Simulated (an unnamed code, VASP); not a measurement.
Mn: VASP beside the unnamed code

```
CELL_PARAMETERS angstrom
0.00000 2.47368 2.47368
2.47368 0.00000 2.47368
2.47368 2.47368 0.00000
ATOMIC_POSITIONS crystal
Mn 0.12500 0.12500 0.12500
Mn 0.87500 0.87500 0.87500
```

Alike in both runs: task single point; functional BLYP; k mesh 12 × 12 × 12; occupations fermi-dirac, width 0.05 eV; collinear spin.

|  | VASP | unnamed code |
| --- | --- | --- |
| version | VASP 6.6.1 | unnamed code |
| potentials or method | VASP PAW PBE potentials, release 64 (Mn_pv) | plane waves (420 eV) with PAW, scalar-relativistic |
| plane-wave cutoff (eV) | 520 | 420 |
| valence electrons in the cell | 26 | 30 |

VASP gave:

```
pressure (GPa)                                                : 12.6
net moment per atom (μB)                                      : 0.00
size of the moment on the site where the two differ most (μB) : 1.42
```

Q: Estimate the unnamed code's values.

A: Pressure (GPa): 11.9; net moment per atom (μB): 0.00; size of the moment on the site where the two differ most (μB): 1.30.

VASP's potentials were made for PBE, not for BLYP. Site moments also hang on the region over which each program counts them. VASP's potentials hold 26 valence electrons a cell and the unnamed code's 30, so a difference there can come from the potentials and not from the codes.
